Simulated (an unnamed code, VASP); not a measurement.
This is a calculation of Mg3Te for VASP 6.6.1.

Contents of INCAR:

```
PREC = Accurate
ENCUT = 600
EDIFF = 1E-7
ISMEAR = -1
SIGMA = 0.05
LREAL = False
LASPH = True
NELM = 80
ALGO = Normal
ISIF = 3
LWAVE = False
LCHARG = False
GGA = PS
IVDW = 12
IBRION = 2
NSW = 60
EDIFFG = -0.01
```

KPOINTS

```
regular mesh
0
Gamma
  9 9 9
```

POSCAR

```
Mg3Te
1.0
   -2.1393600000      2.1393600000      5.2824880000
    2.1393600000     -2.1393600000      5.2824880000
    2.1393600000      2.1393600000     -5.2824880000
Te Mg
1 3
Direct
    0.0000000000      0.0000000000      0.0000000000
    0.2500000000      0.7500000000      0.5000000000
    0.7500000000      0.2500000000      0.5000000000
    0.5000000000      0.5000000000      0.0000000000
```

Potentials or basis: VASP PAW PBE potentials, release 64 (Te, Mg).

Run with:

```bash
$ cat potpaw_PBE.64/Te/POTCAR potpaw_PBE.64/Mg/POTCAR > POTCAR
$ mpirun -np 1 vasp_std > vasp.out
```

**Question.** Translate it to the unnamed code. Potentials there: unnamed-code PAW.

**Answer.** As run (the cutoff follows the program's own potentials):

Contents of input.yaml:

```yaml
crystal:
  lattice:
    - [-2.13936, 2.13936, 5.282488]
    - [2.13936, -2.13936, 5.282488]
    - [2.13936, 2.13936, -5.282488]
  atoms:
    - { symbol: Te, position: [0.0, 0.0, 0.0] }
    - { symbol: Mg, position: [0.25, 0.75, 0.5] }
    - { symbol: Mg, position: [0.75, 0.25, 0.5] }
    - { symbol: Mg, position: [0.5, 0.5, 0.0] }
hamiltonian:
  xc: pbesol
  pseudopotentials: { kind: paw }
  dispersion: d3bj
kpoints:
  mp_grid: { grid: [9, 9, 9] }
scf:
  occupations: { method: fermi_dirac, width: 0.05 }
output:
  forces: true
  stress: true
  eigenvalues: true
relax:
  f_tol: 0.01
  max_steps: 40
  cell: { stress_tol: 0.05 }
```

Potentials or basis: unnamed-code PAW.

Run with:

```console
$ dft run input.yaml --threads 2 --pin off --max-ram 5632MiB --backend cpu --events-out ev --progress --plain --runs-dir out
```

Both were run:

|  | VASP | unnamed code | unnamed code less VASP |
| --- | --- | --- | --- |
| gap on the k mesh at the Fermi level, each at its own relaxed structure (eV) | none | none | - |
| relaxed volume (Å³/atom) | 22.04 | 22.05 | +0.017 |
| relaxed length of the cell vector where the two differ most in proportion (Å) | 5.789 | 5.789 | -0.0007 |

VASP's potentials were made for PBE, not for PBEsol. A gap of «none» marks a metal or a gap that the smearing closes. VASP's potentials hold 12 valence electrons a cell and the unnamed code's 46, so a difference there can come from the potentials and not from the codes.

Neither program's run includes spin-orbit coupling. Noted on the unnamed code's run: the plane-wave basis is chosen anew once the cell has moved, so the energies of steps on either side of that aren't comparable.

How long it took:

- unnamed code: 15 s of wall time on 2 threads of an Intel Xeon 6975P-C (Granite Rapids), started by `dft run input.yaml --threads 2 --pin off --max-ram 5632MiB --backend cpu --events-out ev --progress --plain --runs-dir out`.

Each time is that of a single run on a shared host, so it is rough. The unnamed code's time covers its whole relaxation, of 6 steps. The unnamed code was a development build. These times show the scale of the cost.
